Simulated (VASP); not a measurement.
# Ga2SiS (Fmmm) in VASP: single point with PBE

Aim: the single point of Ga2SiS with PBE.

Program: VASP 6.6.1. These are calculated values, not measurements. Logs are shortened: lines on timing, memory, paths and dates and some standing lists are left out, and cuts for length are marked.

## Step 1: The cell of the first run

Symmetry: Fmmm, No. 69, orthorhombic system. The conventional cell has a = 5.185 Å, b = 5.669 Å, c = 9.693 Å, α = 90.00°, β = 90.00°, γ = 90.00°. Ga (site symmetry 2/m) has 4 Ga at 2.59 to 2.83 Å and 2 Si at 2.81 Å and 2 S at 2.81 Å within 3.4 Å. Within 3.4 Å of Si (site symmetry mmm) lie 4 S at 2.59 to 2.83 Å and 4 Ga at 2.81 Å. Within 3.4 Å of S (site symmetry mmm) lie 4 Si at 2.59 to 2.83 Å and 4 Ga at 2.81 Å.

The cell was generated, and may not be a known phase.

## Step 2: Single point, PBE

INCAR reads:

```
ALGO     = Normal         # electronic algorithm
EDIFF    = 1E-6           # SCF threshold, eV
ENCUT    = 500            # plane-wave cutoff, eV
GGA      = PE             # functional
GGA_COMPAT= F            
ISIF     = 2              # what is computed and relaxed
ISMEAR   = 0              # smearing method
LASPH    = T              # aspherical terms in the spheres
LCHARG   = F              # write CHGCAR
LREAL    = F              # projectors in reciprocal space
LWAVE    = F              # write WAVECAR
NBANDS   = 26             # bands
NELM     = 120            # most SCF steps
PREC     = Accurate       # precision mode
SIGMA    = 0.15           # smearing width, eV
```

KPOINTS reads:

```
k-points
0
Gamma
  4 4 4
```

POSCAR reads:

```
Ga2SiS
1.0
    0.0000000000      2.5923514673      4.8463518646
    2.8346763643      0.0000000000      4.8463518646
    2.8346763643      2.5923514673      0.0000000000
Ga Si S
2 1 1
Direct
    0.0000000000      0.5000000000      0.0000000000
    0.5000000000      0.0000000000      0.5000000000
    0.0000000000      0.0000000000      0.0000000000
    0.5000000000      0.5000000000      0.5000000000
```

Potentials or basis: VASP PAW PBE potentials, release 64 (Ga_d, Si, S).

On the command line:

```sh
> cat potpaw_PBE.64/Ga_d/POTCAR potpaw_PBE.64/Si/POTCAR potpaw_PBE.64/S/POTCAR > POTCAR
> mpirun -np 1 vasp_std > vasp.out
```

OUTCAR:

```text
EDIFF = 1E-6
   ENCUT = 500
   GGA = PE
   ISIF = 2
   ISMEAR = 0
   LASPH = T
   LREAL = F
   NELM = 120
   PREC = Accurate

 ion  position               nearest neighbor table
   1  0.000  0.500  0.000-   2 2.59   2 2.59   3 2.81   3 2.81   4 2.81   4 2.81   2 2.83   2 2.83

   2  0.500  0.000  0.500-   1 2.59   1 2.59   4 2.81   4 2.81   3 2.81   3 2.81   1 2.83   1 2.83

   3  0.000  0.000  0.000-   4 2.59   4 2.59   1 2.81   1 2.81   2 2.81   2 2.81   4 2.83   4 2.83

   4  0.500  0.500  0.500-   3 2.59   3 2.59   2 2.81   2 2.81   1 2.81   1 2.81   3 2.83   3 2.83

  LATTYP: Found a face centered orthorhombic cell.
 ALAT       =     5.1847029346
 B/A-ratio  =     1.0934768684
 C/A-ratio  =     1.8694810197

  Lattice vectors:

 A1 = (   2.8346763643,   0.0000000000,  -4.8463518646)
 A2 = (   0.0000000000,   2.5923514673,  -4.8463518646)
 A3 = (   2.8346763643,   2.5923514673,   0.0000000000)

Analysis of symmetry for initial positions (statically):
=====================================================================
 Subroutine PRICEL returns:
 Original cell was already a primitive cell.

 Routine SETGRP: Setting up the symmetry group for a
 face centered orthorhombic supercell.

 Subroutine GETGRP returns: Found  8 space group operations
 (whereof  8 operations were pure point group operations)
 out of a pool of  8 trial point group operations.

The static configuration has the point symmetry D_2h.

Analysis of symmetry for dynamics (positions and initial velocities):
=====================================================================
 Subroutine PRICEL returns:
 Original cell was already a primitive cell.

 Routine SETGRP: Setting up the symmetry group for a
 face centered orthorhombic supercell.

 Subroutine GETGRP returns: Found  8 space group operations
 (whereof  8 operations were pure point group operations)
 out of a pool of  8 trial point group operations.

The dynamic configuration has the point symmetry D_2h.

 Subroutine INISYM returns: Found  8 space group operations
 (whereof  8 operations are pure point group operations),
 and found     1 'primitive' translations

----------------------------------------------------------------------------------------

                                     Primitive cell

  volume of cell :      71.2266

  direct lattice vectors                    reciprocal lattice vectors
     0.000000000  2.592351467  4.846351865    -0.176386979  0.192875081  0.103170388
     2.834676364  0.000000000  4.846351865     0.176386979 -0.192875081  0.103170388
     2.834676364  2.592351467  0.000000000     0.176386979  0.192875081 -0.103170388

  length of vectors
     5.496127048  5.614491650  3.841311784     0.280993402  0.280993402  0.280993402

  position of ions in fractional coordinates (direct lattice)
     0.000000000  0.500000000  1.000000000
     0.500000000  1.000000000  0.500000000
     0.000000000  0.000000000  0.000000000
     0.500000000  0.500000000  0.500000000

  ion indices of the primitive-cell ions
   primitive index   ion index
                 1           1
                 2           2
                 3           3
                 4           4

----------------------------------------------------------------------------------------

 KPOINTS: k-points

Automatic generation of k-mesh.
 Grid dimensions read from file:
 generate k-points for:    4    4    4

 Generating k-lattice:

  Cartesian coordinates                     Fractional coordinates (reciprocal lattice)
    -0.044096745  0.048218770  0.025792597     0.250000000  0.000000000  0.000000000
     0.044096745 -0.048218770  0.025792597     0.000000000  0.250000000 -0.000000000
     0.044096745  0.048218770 -0.025792597     0.000000000 -0.000000000  0.250000000

  Length of vectors
     0.070248351  0.070248351  0.070248351

  Shift w.r.t. Gamma in fractional coordinates (k-lattice)
     0.000000000  0.000000000  0.000000000

 Subroutine IBZKPT returns following result:
 ===========================================

 Found     18 irreducible k-points:

 Following reciprocal coordinates:
            Coordinates               Weight
  0.000000  0.000000  0.000000      1.000000
  0.250000 -0.000000 -0.000000      8.000000
  0.500000 -0.000000 -0.000000      4.000000
  0.250000  0.250000  0.000000      2.000000
  0.500000  0.250000 -0.000000      8.000000
 -0.250000  0.250000  0.000000      4.000000
[... 10 lines left out ...]
 -0.250000  0.250000  0.500000      2.000000
  0.000000  0.500000  0.500000      1.000000
   k-points           NKPTS =     18   k-points in BZ     NKDIM =     18   number of bands    NBANDS=     26
   number of dos      NEDOS =    301   number of ions     NIONS =      4
   total plane-waves  NPLWV =  47040
   dimension x,y,z NGX =    40 NGY =   42 NGZ =   28
   dimension x,y,z NGXF=    80 NGYF=   84 NGZF=   56
   ions per type =               2   1   1
   NGX,Y,Z   is equivalent  to a cutoff of  12.10, 12.44, 12.12 a.u.
   NGXF,Y,Z  is equivalent  to a cutoff of  24.20, 24.87, 24.24 a.u.
 SYSTEM =  unknown system
   PREC   = accura    normal or accurate (medium, high low for compatibility)
   ISTART =      0    job   : 0-new  1-cont  2-samecut
   ICHARG =      2    charge: 1-file 2-atom 10-const
   ISPIN  =      1    spin polarized calculation?
   LNONCOLLINEAR =      F non collinear calculations
   LSORBIT =      F    spin-orbit coupling
   LASPH  =      T    aspherical Exc in radial PAW
   ENCUT  =  500.0 eV  36.75 Ry    6.06 a.u.  10.02 10.24  7.00*2*pi/ulx,y,z
   NELM   =    120;   NELMIN=  2; NELMDL= -5     # of ELM steps
   EDIFF  = 0.1E-05   stopping-criterion for ELM
   LREAL  =      F    real-space projection
   EDIFFG = 0.1E-04   stopping-criterion for IOM
   NSW    =      0    number of steps for IOM
   IBRION =     -1    ionic relax: 0-MD 1-quasi-New 2-CG
   NFREE  =      0    steps in history (QN), initial steepest desc. (CG)
   ISIF   =      2    stress and relaxation
   ISYM   =      2    0-nonsym 1-usesym 2-fastsym
   POTIM  = 0.5000    time-step for ionic-motion
   TEBEG  =    0.0;   TEEND  =   0.0 temperature during run
   PSTRESS=    0.0 pullay stress
   NELECT =      36.0000    total number of electrons
   NUPDOWN=      -1.0000    fix difference up-down
   EMIN   =  10.00;   EMAX   =-10.00  energy-range for DOS
   EFERMI =   0.00;   METHOD = LEGACY
   ISMEAR =     0;   SIGMA  =   0.15  broadening in eV -4-tet -1-fermi 0-gaus
   EFERMI_NEDOS =   21; number of points for ismear=-14 and -15
   IALGO  =     38    algorithm
   IMIX   =      4    mixing-type and parameters
     AMIX     =   0.40;   BMIX     =  1.00
     AMIX_MAG =   1.60;   BMIX_MAG =  1.00
  volume/ion in A,a.u.               =      17.81       120.17
  Fermi-wavevector in a.u.,A,eV,Ry     =   1.304052  2.464301 23.137408  1.700552
  Thomas-Fermi vector in A             =   2.435013
   LORBIT       =      0    0 simple, 1 ext, 2 COOP (PROOUT), +10 PAW based schemes
   GGA     = PE    functional components
   LHFCALC =     F    Hartree Fock is set to
   AEXX    =    0.0000 exact exchange contribution
   IVDW    =     0    specifies the selected vdW correction
   LEPSILON=     F    determine dielectric tensor
   LRPA    =     F    only Hartree local field effects (RPA)
 non-spin polarized calculation
 Gauss-broadening in eV      SIGMA  =   0.15
  energy-cutoff  :      500.00
  volume of cell :       71.23
 maximum number of plane-waves:      1830
   NGX = 21   NGY = 21   NGZ = 13

 number of electron      36.0000015 magnetization

 Free energy of the ion-electron system (eV)
  ---------------------------------------------------
  ext. energy  EPLUGINS =         0.00000000
  ---------------------------------------------------
  free energy    TOTEN  =       -14.84120875 eV

  energy without entropy =      -14.81869263  energy(sigma->0) =      -14.82995069

 E-fermi :   6.6638     XC(G=0): -10.8102

 val. band max:        6.6371780289   @ k =  -0.2500   0.2500   0.2500
 cond. band min:       6.7002358993   @ k =   0.0000   0.5000   0.5000
 fundamental gap:      0.0630578704
 Fermi energy:         6.6638456721

 k-point     1 :       0.0000    0.0000    0.0000
  band No.  band energies     occupation
      1      -8.5636      2.00000
      2      -8.4485      2.00000
      3      -8.3589      2.00000
      4      -8.3010      2.00000
      5      -8.2601      2.00000
      6      -8.1545      2.00000
[... 18 lines left out ...]
     25      13.3672      0.00000
     26      15.7477      0.00000

 k-point     2 :       0.2500   -0.0000   -0.0000
  band No.  band energies     occupation
      1      -8.4505      2.00000
      2      -8.3714      2.00000
      3      -8.2922      2.00000
      4      -8.2790      2.00000
      5      -8.2282      2.00000
      6      -8.1810      2.00000
[... 18 lines left out ...]
     25      13.4322      0.00000
     26      14.0901      0.00000

 k-point     3 :       0.5000   -0.0000   -0.0000
  band No.  band energies     occupation
      1      -8.3011      2.00000
      2      -8.2363      2.00000
      3      -8.2289      2.00000
      4      -8.2268      2.00000
      5      -8.1721      2.00000
      6      -8.1694      2.00000
[... 18 lines left out ...]
     25      12.4147      0.00000
     26      14.7526      0.00000

 k-point     4 :       0.2500    0.2500    0.0000
  band No.  band energies     occupation
      1      -8.5213      2.00000
      2      -8.4080      2.00000
      3      -8.3597      2.00000
      4      -8.2911      2.00000
      5      -8.2589      2.00000
      6      -8.1552      2.00000
[... 18 lines left out ...]
     25      12.7650      0.00000
     26      13.3194      0.00000
[... 322 lines left out ...]
      1      -8.4339      2.00000
      2      -8.4261      2.00000
      3      -8.3358      2.00000
      4      -8.2885      2.00000
      5      -8.1720      2.00000
      6      -8.1290      2.00000
[... 18 lines left out ...]
     25      14.2477      0.00000
     26      14.7880      0.00000

 k-point    17 :      -0.2500    0.2500    0.5000
  band No.  band energies     occupation
      1      -8.4348      2.00000
      2      -8.3798      2.00000
      3      -8.3333      2.00000
      4      -8.2925      2.00000
      5      -8.1720      2.00000
      6      -8.1313      2.00000
[... 18 lines left out ...]
     25      15.3638      0.00000
     26      17.0020      0.00000

 k-point    18 :       0.0000    0.5000    0.5000
  band No.  band energies     occupation
      1      -8.4358      2.00000
      2      -8.3386      2.00000
      3      -8.3246      2.00000
      4      -8.2964      2.00000
      5      -8.1720      2.00000
      6      -8.1348      2.00000
[... 18 lines left out ...]
     25      14.7212      0.00000
     26      16.8912      0.00000

------------------------ aborting loop because EDIFF is reached ----------------------------------------

  FORCE on cell =-STRESS in cart. coord.  units (eV):
  Direction    XX          YY          ZZ          XY          YZ          ZX
  --------------------------------------------------------------------------------------
  -------------------------------------------------------------------------------------
  Total        0.1658454      0.0698413      0.1593431      0.0000000      0.0000000      0.0000000
  in kB        3.7305401      1.5710156      3.5842757      0.0000000      0.0000000      0.0000000
  external PRESSURE =       2.9619438 kB  Pullay stress =       0.0000000 kB

 VOLUME and BASIS-vectors are now :
 -----------------------------------------------------------------------------
  energy-cutoff  :      500.00
  volume of cell :       71.23
      direct lattice vectors                 reciprocal lattice vectors
     0.000000000  2.592351467  4.846351865    -0.176386979  0.192875081  0.103170388
     2.834676364  0.000000000  4.846351865     0.176386979 -0.192875081  0.103170388
     2.834676364  2.592351467  0.000000000     0.176386979  0.192875081 -0.103170388

 POSITION                                       TOTAL-FORCE (eV/Angst)
 -----------------------------------------------------------------------------------
      1.41734      0.00000      2.42318        -0.000000     -0.000000     -0.000000
      1.41734      2.59235      2.42318         0.000000      0.000000     -0.000000
      0.00000      0.00000      0.00000         0.000000      0.000000      0.000000
      2.83468      2.59235      4.84635         0.000000      0.000000     -0.000000
 -----------------------------------------------------------------------------------
    total drift:                               -0.000000     -0.000000      0.000000

  FREE ENERGIE OF THE ION-ELECTRON SYSTEM (eV)
  ---------------------------------------------------
  free  energy   TOTEN  =       -14.8412087462 eV

  energy  without entropy=      -14.8186926263  energy(sigma->0) =      -14.82995069
```

Run time: 23 s. Hardware: 1 thread of Intel Xeon 8481C, shared host; peak memory 0.21 GiB.

What came out:

| Quantity | Value |
| --- | --- |
| Free energy | -14.8412 eV |
| Pressure | 0.3 GPa |
| Band gap on the k mesh | zero (bands 18 and 19 overlap by 3.23 eV) |

Caveat: the k points lie up to 0.44 Å⁻¹ apart, too coarse for converged energies and pressures of a metal.

The gap in the log of VASP goes by the Fermi energy; the results here count the filled bands.